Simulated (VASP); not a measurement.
# Li3H4 in VASP: single point with PBE

Aim: the single point of Li3H4 with PBE.

All numbers are computed with VASP 6.6.1; they aren't measurements. Logs are shortened: lines on timing, memory, paths and dates and some standing lists are left out, and cuts for length are marked.

**1. The cell of the first run**

The cell holds a sheet with vacuum, 7 atoms: a = 3.895 Å, b = 3.895 Å, c = 16.000 Å, α = 90.00°, β = 90.00°, γ = 90.00°.

**2. Single point, PBE**

The input, INCAR:

```
PREC = Accurate ; ENCUT = 650
EDIFF = 1E-6 ; ISMEAR = 0
SIGMA = 0.1 ; LREAL = F
LASPH = T ; NELM = 120
ALGO = Normal ; ISIF = 2
LWAVE = F ; LCHARG = T
LDIPOL = T ; IDIPOL = 3
DIPOL = 0.5 0.5 0.495 ; GGA = PE
LELF = T ; LVHAR = T
LVACPOTAV = T ; NBANDS = 16
GGA_COMPAT = F ; NELMDL = -8
```

The input, KPOINTS:

```
Automatic mesh
0
Gamma
  4 4 1
```

The input, POSCAR:

```
Li3H4
1.0
    2.7543584100     -2.7543584100      0.0000000000
    2.7543584100      2.7543584100      0.0000000000
    0.0000000000      0.0000000000     16.0000000000
Li H
3 4
Direct
    0.2500000000      0.7500000000      0.5341326800
    0.2500000000      0.2500000000      0.4658673200
    0.7500000000      0.7500000000      0.4658673200
    0.0000000000      0.0000000000      0.5000000000
    0.5000000000      0.5000000000      0.5000000000
    0.0000000000      0.5000000000      0.5000000000
    0.5000000000      0.0000000000      0.5000000000
```

Potentials or basis: VASP PAW PBE potentials, release 64 (Li_sv, H).

Run with:

```bash
> cat potpaw_PBE.64/Li_sv/POTCAR potpaw_PBE.64/H/POTCAR > POTCAR
> mpirun -np 1 vasp_std > vasp.out
```

OUTCAR:

```text
PREC = Accurate
   ENCUT = 650
   EDIFF = 1E-6
   ISMEAR = 0
   LREAL = F
   LASPH = T
   NELM = 120
   ISIF = 2
   GGA = PE
   NELMDL = -8

 ion  position               nearest neighbor table
   1  0.250  0.750  0.534-   4 1.48   5 1.48   6 1.48   7 1.48   2 2.23   3 2.23   2 2.23   3 2.23

   2  0.250  0.250  0.466-   4 1.48   5 1.48   6 1.48   7 1.48   1 2.23   1 2.23
   3  0.750  0.750  0.466-   4 1.48   5 1.48   6 1.48   7 1.48   1 2.23   1 2.23
   4  0.000  0.000  0.500-   1 1.48   2 1.48   3 1.48
   5  0.500  0.500  0.500-   1 1.48   2 1.48   3 1.48
   6  0.000  0.500  0.500-   1 1.48   2 1.48   3 1.48
   7  0.500  0.000  0.500-   1 1.48   2 1.48   3 1.48

  LATTYP: Found a simple tetragonal cell.
 ALAT       =     3.8952510191
 C/A-ratio  =     4.1075658338

  Lattice vectors:

 A1 = (   2.7543584100,  -2.7543584100,   0.0000000000)
 A2 = (   2.7543584100,   2.7543584100,   0.0000000000)
 A3 = (   0.0000000000,   0.0000000000,  16.0000000000)

Analysis of symmetry for initial positions (statically):
=====================================================================
 Subroutine PRICEL returns:
 Original cell was already a primitive cell.

 Routine SETGRP: Setting up the symmetry group for a
 simple tetragonal supercell.

 Subroutine GETGRP returns: Found  8 space group operations
 (whereof  2 operations were pure point group operations)
 out of a pool of 16 trial point group operations.

The static configuration has the point symmetry C_1h.
 The point group associated with its full space group is C_4v.

Analysis of symmetry for dynamics (positions and initial velocities):
=====================================================================
 Subroutine PRICEL returns:
 Original cell was already a primitive cell.

 Routine SETGRP: Setting up the symmetry group for a
 simple tetragonal supercell.

 Subroutine GETGRP returns: Found  8 space group operations
 (whereof  2 operations were pure point group operations)
 out of a pool of 16 trial point group operations.

The dynamic configuration has the point symmetry C_1h.
 The point group associated with its full space group is C_4v.

 Subroutine INISYM returns: Found  8 space group operations
 (whereof  2 operations are pure point group operations),
 and found     1 'primitive' translations

----------------------------------------------------------------------------------------

                                     Primitive cell

  volume of cell :     242.7677

  direct lattice vectors                    reciprocal lattice vectors
     2.754358410 -2.754358410  0.000000000     0.181530478 -0.181530478  0.000000000
     2.754358410  2.754358410  0.000000000     0.181530478  0.181530478  0.000000000
     0.000000000  0.000000000 16.000000000     0.000000000  0.000000000  0.062500000

  length of vectors
     3.895251019  3.895251019 16.000000000     0.256722865  0.256722865  0.062500000

  position of ions in fractional coordinates (direct lattice)
     0.250000000  0.750000000  0.534132680
     0.250000000  0.250000000  0.465867320
     0.750000000  0.750000000  0.465867320
     0.000000000  0.000000000  0.500000000
     0.500000000  0.500000000  0.500000000
     0.000000000  0.500000000  0.500000000
     0.500000000  0.000000000  0.500000000

  ion indices of the primitive-cell ions
   primitive index   ion index
                 1           1
                 2           2
                 3           3
                 4           4
                 5           5
                 6           6
                 7           7

----------------------------------------------------------------------------------------

 KPOINTS: Automatic mesh

Automatic generation of k-mesh.
 Grid dimensions read from file:
 generate k-points for:    4    4    1

 Generating k-lattice:

  Cartesian coordinates                     Fractional coordinates (reciprocal lattice)
     0.045382620 -0.045382620  0.000000000     0.250000000  0.000000000  0.000000000
     0.045382620  0.045382620  0.000000000     0.000000000  0.250000000  0.000000000
     0.000000000  0.000000000  0.062500000     0.000000000  0.000000000  1.000000000

  Length of vectors
     0.064180716  0.064180716  0.062500000

  Shift w.r.t. Gamma in fractional coordinates (k-lattice)
     0.000000000  0.000000000  0.000000000

 Subroutine IBZKPT returns following result:
 ===========================================

 Found      6 irreducible k-points:

 Following reciprocal coordinates:
            Coordinates               Weight
  0.000000  0.000000  0.000000      1.000000
  0.250000  0.000000  0.000000      4.000000
  0.500000  0.000000  0.000000      2.000000
  0.250000  0.250000  0.000000      4.000000
  0.500000  0.250000  0.000000      4.000000
  0.500000  0.500000  0.000000      1.000000
   k-points           NKPTS =      6   k-points in BZ     NKDIM =      6   number of bands    NBANDS=     16
   number of dos      NEDOS =    301   number of ions     NIONS =      7
   total plane-waves  NPLWV = 143360
   dimension x,y,z NGX =    32 NGY =   32 NGZ =  140
   dimension x,y,z NGXF=    64 NGYF=   64 NGZF=  280
   ions per type =               3   4
   NGX,Y,Z   is equivalent  to a cutoff of  13.66, 13.66, 14.55 a.u.
   NGXF,Y,Z  is equivalent  to a cutoff of  27.31, 27.31, 29.09 a.u.
 SYSTEM =  unknown system
   PREC   = accura    normal or accurate (medium, high low for compatibility)
   ISTART =      0    job   : 0-new  1-cont  2-samecut
   ICHARG =      2    charge: 1-file 2-atom 10-const
   ISPIN  =      1    spin polarized calculation?
   LNONCOLLINEAR =      F non collinear calculations
   LSORBIT =      F    spin-orbit coupling
   LASPH  =      T    aspherical Exc in radial PAW
   ENCUT  =  650.0 eV  47.77 Ry    6.91 a.u.   8.10  8.10 33.26*2*pi/ulx,y,z
   NELM   =    120;   NELMIN=  2; NELMDL= -8     # of ELM steps
   EDIFF  = 0.1E-05   stopping-criterion for ELM
   LREAL  =      F    real-space projection
   EDIFFG = 0.1E-04   stopping-criterion for IOM
   NSW    =      0    number of steps for IOM
   IBRION =     -1    ionic relax: 0-MD 1-quasi-New 2-CG
   NFREE  =      0    steps in history (QN), initial steepest desc. (CG)
   ISIF   =      2    stress and relaxation
   ISYM   =      2    0-nonsym 1-usesym 2-fastsym
   POTIM  = 0.5000    time-step for ionic-motion
   TEBEG  =    0.0;   TEEND  =   0.0 temperature during run
   PSTRESS=    0.0 pullay stress
   NELECT =      13.0000    total number of electrons
   NUPDOWN=      -1.0000    fix difference up-down
   EMIN   =  10.00;   EMAX   =-10.00  energy-range for DOS
   EFERMI =   0.00;   METHOD = LEGACY
   ISMEAR =     0;   SIGMA  =   0.10  broadening in eV -4-tet -1-fermi 0-gaus
   EFERMI_NEDOS =   21; number of points for ismear=-14 and -15
   IALGO  =     38    algorithm
   IMIX   =      4    mixing-type and parameters
     AMIX     =   0.40;   BMIX     =  1.00
     AMIX_MAG =   1.60;   BMIX_MAG =  1.00
  volume/ion in A,a.u.               =      34.68       234.04
  Fermi-wavevector in a.u.,A,eV,Ry     =   0.617058  1.166070  5.180554  0.380760
  Thomas-Fermi vector in A             =   1.675007
   LORBIT       =      0    0 simple, 1 ext, 2 COOP (PROOUT), +10 PAW based schemes
   GGA     = PE    functional components
   LHFCALC =     F    Hartree Fock is set to
   AEXX    =    0.0000 exact exchange contribution
   IVDW    =     0    specifies the selected vdW correction
   LEPSILON=     F    determine dielectric tensor
   LRPA    =     F    only Hartree local field effects (RPA)
 non-spin polarized calculation
 Gauss-broadening in eV      SIGMA  =   0.10
  energy-cutoff  :      650.00
  volume of cell :      242.77
 maximum number of plane-waves:      9176
   NGX = 17   NGY = 17   NGZ = 67

 number of electron      12.9999986 magnetization

 dipolmoment           0.000000      0.000000      0.047237 electrons x Angstroem

 Free energy of the ion-electron system (eV)
  ---------------------------------------------------
  ext. energy  EPLUGINS =         0.00000000
  ---------------------------------------------------
  free energy    TOTEN  =       -15.49340715 eV

  energy without entropy =      -15.49115578  energy(sigma->0) =      -15.49228146

 E-fermi :  -1.6812     XC(G=0):  -2.5156

 val. band max:       -1.8196200233   @ k =   0.5000   0.0000   0.0000
 cond. band min:      -1.5235626060   @ k =   0.2500   0.2500   0.0000
 fundamental gap:      0.2960574173
 Fermi energy:        -1.6811994359

 k-point     1 :       0.0000    0.0000    0.0000
  band No.  band energies     occupation
      1     -46.4646      2.00000
      2     -46.3266      2.00000
      3     -46.1955      2.00000
      4      -8.0059      2.00000
      5      -4.6314      2.00000
      6      -4.6314      2.00000
      7      -1.8941      1.99739
      8      -0.0970      0.00000
      9       0.7569      0.00000
     10       1.3154      0.00000
     11       1.9014      0.00000
     12       3.2734      0.00000
     13       3.7776      0.00000
     14       5.0909      0.00000
     15       5.9723      0.00000
     16       6.9130      0.00000

 k-point     2 :       0.2500    0.0000    0.0000
  band No.  band energies     occupation
      1     -46.4429      2.00000
      2     -46.3365      2.00000
      3     -46.2071      2.00000
      4      -7.6949      2.00000
      5      -5.4023      2.00000
      6      -4.0964      2.00000
      7      -1.3107      0.00000
      8       0.1565      0.00000
      9       0.4933      0.00000
     10       1.3628      0.00000
     11       1.9138      0.00000
     12       3.0437      0.00000
     13       3.8939      0.00000
     14       4.3861      0.00000
     15       5.1732      0.00000
     16       6.0873      0.00000

 k-point     3 :       0.5000    0.0000    0.0000
  band No.  band energies     occupation
      1     -46.4103      2.00000
      2     -46.3573      2.00000
      3     -46.2188      2.00000
      4      -6.9934      2.00000
      5      -6.4853      2.00000
      6      -2.9465      2.00000
      7      -1.8196      1.94972
      8       0.3159      0.00000
      9       0.4182      0.00000
     10       2.0662      0.00000
     11       2.4440      0.00000
     12       3.1186      0.00000
     13       3.3379      0.00000
     14       3.6693      0.00000
     15       3.7256      0.00000
     16       5.6046      0.00000

 k-point     4 :       0.2500    0.2500    0.0000
  band No.  band energies     occupation
      1     -46.4217      2.00000
      2     -46.3418      2.00000
      3     -46.2229      2.00000
      4      -7.3598      2.00000
      5      -5.1971      2.00000
      6      -4.6583      2.00000
      7      -1.5236      0.02579
      8      -0.4700      0.00000
      9       1.1360      0.00000
     10       1.9712      0.00000
     11       2.5525      0.00000
     12       3.7087      0.00000
     13       4.0883      0.00000
     14       4.5324      0.00000
     15       5.0544      0.00000
     16       5.7538      0.00000

 k-point     5 :       0.5000    0.2500    0.0000
  band No.  band energies     occupation
      1     -46.3886      2.00000
      2     -46.3571      2.00000
      3     -46.2406      2.00000
      4      -6.5590      2.00000
      5      -6.2008      2.00000
      6      -3.7721      2.00000
      7      -3.1581      2.00000
      8       1.0832      0.00000
      9       1.1651      0.00000
     10       2.7169      0.00000
     11       3.1083      0.00000
     12       3.7159      0.00000
     13       3.9465      0.00000
     14       4.3391      0.00000
     15       4.4064      0.00000
     16       5.6704      0.00000

 k-point     6 :       0.5000    0.5000    0.0000
  band No.  band energies     occupation
      1     -46.3568      2.00000
      2     -46.3568      2.00000
      3     -46.2723      2.00000
      4      -5.6645      2.00000
      5      -5.6296      2.00000
      6      -4.7183      2.00000
      7      -4.7183      2.00000
      8       2.7340      0.00000
      9       2.7340      0.00000
     10       3.0225      0.00000
     11       3.3577      0.00000
     12       4.3404      0.00000
     13       4.8916      0.00000
     14       4.8916      0.00000
     15       5.0238      0.00000
     16       5.5882      0.00000

------------------------ aborting loop because EDIFF is reached ----------------------------------------

  FORCE on cell =-STRESS in cart. coord.  units (eV):
  Direction    XX          YY          ZZ          XY          YZ          ZX
  --------------------------------------------------------------------------------------
  -------------------------------------------------------------------------------------
  Total       12.5434949     12.5434949      3.0999265      0.0000000      0.0000000      0.0000000
  in kB       82.7824466     82.7824466     20.4583732      0.0000000      0.0000000      0.0000000
  external PRESSURE =      62.0077554 kB  Pullay stress =       0.0000000 kB

 VOLUME and BASIS-vectors are now :
 -----------------------------------------------------------------------------
  energy-cutoff  :      650.00
  volume of cell :      242.77
      direct lattice vectors                 reciprocal lattice vectors
     2.754358410 -2.754358410  0.000000000     0.181530478 -0.181530478  0.000000000
     2.754358410  2.754358410  0.000000000     0.181530478  0.181530478  0.000000000
     0.000000000  0.000000000 16.000000000     0.000000000  0.000000000  0.062500000

 POSITION                                       TOTAL-FORCE (eV/Angst)
 -----------------------------------------------------------------------------------
      2.75436      1.37718      8.54612        -0.000000      0.000000      2.435231
      1.37718      0.00000      7.45388         0.000000      0.000000     -1.735681
      4.13154      0.00000      7.45388        -0.000000     -0.000000     -1.735681
      0.00000      0.00000      8.00000         0.000000      0.860486      0.259033
      2.75436      0.00000      8.00000         0.000000     -0.860486      0.259033
      1.37718      1.37718      8.00000        -0.860486      0.000000      0.259033
      1.37718     -1.37718      8.00000         0.860486      0.000000      0.259033
 -----------------------------------------------------------------------------------
    total drift:                                0.000000     -0.000000      0.000986

  FREE ENERGIE OF THE ION-ELECTRON SYSTEM (eV)
  ---------------------------------------------------
  free  energy   TOTEN  =       -15.4934071481 eV

  energy  without entropy=      -15.4911557759  energy(sigma->0) =      -15.49228146

 vacuum level on the upper side and lower side of the slab         1.045         0.470
```

It took 91 s on 1 thread of Intel Xeon (Emerald Rapids), shared host; peak memory 0.37 GiB.

Results:

```yaml
Free_energy: -15.4934 eV
Largest_force: 2.435 eV/Å
Band_gap_on_the_k_mesh: zero (an odd number of electrons rules out a gap without spin polarisation)
```

Forces in eV/Å, atoms in the order of the input:
```
Li   0.000  0.000  2.435
Li   0.000  0.000 -1.736
Li   0.000  0.000 -1.736
H    0.000  0.860  0.259
H    0.000 -0.860  0.259
H   -0.860  0.000  0.259
H    0.860  0.000  0.259
```

Caveat: the k points lie up to 0.40 Å⁻¹ apart, too coarse for converged energies and pressures of a metal; an odd number of electrons without spin polarisation forces a metal; a magnetic or distorted state may lie lower.

The gap in the log of VASP goes by the Fermi energy; the results here count the filled bands.